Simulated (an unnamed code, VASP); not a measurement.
**C41O: VASP beside the unnamed code**

```
C O
1.0
     7.29465    0.00000    0.00000
    -3.33177    7.86203    0.00000
     0.00000    0.00000   23.58096
C O
41 1
Cartesian
  1.2689 1.3106 4.0000
  -0.3970 5.2416 4.0000
  4.9162 1.3106 4.0000
  3.2504 5.2416 4.0000
  0.7125 2.6204 4.0000
  -0.9534 6.5515 4.0000
  4.3598 2.6204 4.0000
  2.6940 6.5515 4.0000
  0.4360 3.2761 5.2325
  -1.2299 7.2071 5.2325
  4.0833 3.2761 5.2325
  2.4174 7.2071 5.2325
  1.5455 0.6549 5.2325
  -0.1204 4.5859 5.2325
  5.1928 0.6549 5.2325
  3.5269 4.5859 5.2325
  1.2651 1.3181 6.4645
  -0.4007 5.2492 6.4645
  4.9125 1.3181 6.4645
  3.2466 5.2492 6.4645
  0.7163 2.6129 6.4645
  -0.9496 6.5439 6.4645
  4.3636 2.6129 6.4645
  2.6977 6.5439 6.4645
  0.4304 3.2889 7.7020
  -1.2355 7.2199 7.7020
  4.0777 3.2889 7.7020
  2.4118 7.2199 7.7020
  1.5511 0.6421 7.7020
  -0.1148 4.5732 7.7020
  5.1984 0.6421 7.7020
  3.5325 4.5732 7.7020
  1.2324 1.3933 8.8310
  -0.4335 5.3243 8.8310
  4.8797 1.3933 8.8310
  3.2138 5.3243 8.8310
  0.7491 2.5377 8.8310
  -0.9168 6.4687 8.8310
  4.3964 2.5377 8.8310
  2.7305 6.4687 8.8310
  1.3112 3.3588 13.2810
  1.3112 3.3588 12.1310
```

Alike in both runs: task single point; functional PBE; dispersion D3(BJ); k mesh 4 × 4 × 1; occupations gaussian, width 0.05 eV; no spin polarisation.

```csv
,VASP,unnamed code
version,VASP 6.6.1,unnamed code
potentials or method,"VASP PAW PBE potentials, release 64 (C, O)","scalar-relativistic, plane waves, PAW"
plane-wave cutoff (eV),520,420
valence electrons in the cell,170,170
```

|  | VASP | unnamed code | unnamed code less VASP |
| --- | --- | --- | --- |
| gap on the k mesh at the Fermi level (eV) | 0.01 | 0.01 | 0.000 |
| least direct gap on the mesh (eV) | 0.03 | 0.03 | +0.004 |
| rms of the force components (eV/Å) | 1.717 | 1.731 | +0.0144 |

Noted on VASP's run: the standard files for N, O and F lose accuracy on very short bonds.

Cost of the runs:

|  | VASP | unnamed code |
| --- | --- | --- |
| wall time | not given | 92 s |
| run on | 1 MPI rank | 4 threads |
| processor | AMD EPYC 7R13 (Zen 3) | Arm Neoverse N1 |
| GPUs | 1 NVIDIA H100 GPU | none |
| launch command | `mpirun -np 1 vasp_std > vasp.out` | `dft run input.yaml --threads 4 --pin off --max-ram 12288MiB --backend cpu --events-out ev --progress --plain --runs-dir out` |

Each time is that of a single run on a shared host, so it is rough. A time includes anything else that the run computed. The unnamed code was a development build. These times show the scale of the cost.
